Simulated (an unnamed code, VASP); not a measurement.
**Al in VASP and in the unnamed code**

The input POSCAR:

```
Al
1.0
    4.4916000000      0.0000000000      0.0000000000
   -2.2458000000      3.8898400000      0.0000000000
    0.0000000000      0.0000000000      2.7226000000
Al
2
Direct
    0.3333300000      0.6666700000      0.0000000000
    0.6666700000      0.3333300000      0.0000000000
```

Contents of INCAR.step1:

```
SYSTEM = Al
PREC = Accurate
ENCUT = 600
EDIFF = 1E-5
ISMEAR = -1
SIGMA = 0.05
LREAL = .FALSE.
LASPH = .TRUE.
NELM = 60
ALGO = Normal
LWAVE = .TRUE.
LCHARG = .FALSE.
GGA = PE
NBANDS = 10
```

The input INCAR.step2:

```
SYSTEM = Al
PREC = Accurate
ENCUT = 600
EDIFF = 1E-6
ISMEAR = -1
SIGMA = 0.05
LREAL = .FALSE.
LASPH = .TRUE.
NELM = 60
ALGO = Normal
ISIF = 3
LWAVE = .FALSE.
LCHARG = .FALSE.
GGA = PE
LHFCALC = .TRUE.
AEXX = 1.0
ALDAC = 0.0
AGGAC = 0.0
PRECFOCK = Normal
IBRION = 2
NSW = 60
EDIFFG = -0.01
ISTART = 1
```

The input KPOINTS:

```
regular mesh
0
G
  4 4 5
  0 0 0
```

The input input:

```
crystal:
  lattice:
    - [4.4916, 0.0, 0.0]
    - [-2.2458, 3.88984, 0.0]
    - [0.0, 0.0, 2.7226]
  atoms:
    - { symbol: Al, position: [0.33333, 0.66667, 0.0] }
    - { symbol: Al, position: [0.66667, 0.33333, 0.0] }
hamiltonian:
  xc: hf
  pseudopotentials: { kind: paw }
kpoints:
  mp_grid: { grid: [4, 4, 5] }
scf:
  occupations: { method: fermi_dirac, width: 0.05 }
output:
  forces: true
  stress: true
  eigenvalues: true
relax:
  f_tol: 0.01
  max_steps: 40
  cell: { stress_tol: 0.05 }
```

Alike in both runs: task relaxation of cell and atoms; functional HF; k mesh 4 × 4 × 5; occupations fermi-dirac, width 0.05 eV; no spin polarisation.

```csv
,VASP,unnamed code
version,VASP 6.6.1,unnamed code
potentials or method,"VASP PAW PBE potentials, release 64 (Al)",unnamed-code PAW
plane-wave cutoff (eV),600,420
valence electrons in the cell,6,6
```

The unnamed code gave:

| Item | Value |
| --- | --- |
| gap on the k mesh at the Fermi level, each at its own relaxed structure (eV) | none |
| relaxed volume (Å³/atom) | 27.03 |
| relaxed cell length with the largest relative difference (Å) | 4.636 |

Problem. What did VASP give for the same quantities?

Solution. gap on the k mesh at the Fermi level, each at its own relaxed structure (eV): none; relaxed volume (Å³/atom): 33.07; relaxed cell length with the largest relative difference (Å): 5.007.

VASP's potentials were made for PBE, not for HF. A gap of «none» marks a metal or a gap that the smearing closes. One of these differences is far larger than is usual between the two programs; its cause wasn't traced.

The k mesh is coarse, so the values compare programs but aren't converged. Noted on VASP's run: the volume moved by over 15 %. Noted on the unnamed code's run: the plane-wave basis is chosen anew once the cell has moved, so the energies of steps on either side of that aren't comparable.

How long it took:

|  | VASP | unnamed code |
| --- | --- | --- |
| wall time | not given | 122 s |
| run on | 1 core | 2 threads |
| processor | Intel Xeon Platinum 8488C (Sapphire Rapids) | AMD EPYC 7R13 (Zen 3) |
| GPUs | none | 1 NVIDIA H100 GPU |
| launch command | `mpirun -np 1 vasp_std > vasp.out` | not recorded |

Each run was timed once on a host shared with other jobs, which can slow it. The unnamed code's time covers its whole relaxation, of 8 steps. The unnamed code was a development build.
